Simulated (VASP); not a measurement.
**GaAs: single point with PBE**

The system is GaAs.

```xyz
8
Lattice="5.6530 0.0000 0.0000 0.0000 5.6530 0.0000 0.0000 0.0000 5.6530" Properties=species:S:1:pos:R:3 pbc="T T T"
Ga    5.6164    0.0347    0.0264
Ga    5.6285    2.8260    2.8214
Ga    2.8417    0.0289    2.7859
Ga    2.7793    2.8601    5.6463
As    1.4395    1.3635    1.4078
As    1.4354    4.2126    4.2843
As    4.2799    1.3663    4.1923
As    4.2439    4.2837    1.4014
```

| Quantity | Value |
| --- | --- |
| Program | VASP 6.6.1 |
| Task | single point |
| Functional | PBE |
| Potentials or basis | VASP PAW PBE potentials, release 64 (Ga_d, As) |
| Cutoff | 500 eV |
| k mesh | 1 × 1 × 1 |
| Occupations | gaussian, width 0.01 eV |
| Spin | no spin polarisation |
| Dipole correction | no |
| Further INCAR settings | ALGO = Normal; EDIFF = 1e-06; NBANDS = 46 |

```yaml
Pressure: 9.6 GPa
Largest_force: 0.967 eV/Å
Band_gap_on_the_k_mesh: 0.25 eV
```

Forces on the atoms (eV/Å):
```
Ga   0.538 -0.367 -0.335
Ga   0.527  0.040  0.009
Ga  -0.013 -0.559  0.549
Ga   0.737 -0.602  0.172
As  -0.351  0.591 -0.113
As  -0.592  0.562 -0.326
As  -0.451  0.417  0.102
As  -0.395 -0.081 -0.058
```

Stress tensor (GPa, compression positive):
```
 9.70 -0.37  0.95
-0.37  9.53 -1.11
 0.95 -1.11  9.71
```

Levels at points of the mesh, in eV from the valence-band top:
```tsv
k point	band 33	band 34	band 35	band 36	band 37	band 38	band 39	band 40
(0.00, 0.00, 0.00)	-2.85	-0.41	-0.19	0.00	0.25	0.98	1.07	1.13
```

Run time: 19 s on 1 thread of Intel Xeon 6975P-C, on a shared host, peak memory 0.24 GiB.

Caveat: the k points lie up to 1.11 Å⁻¹ apart. A k mesh can miss the band edges.
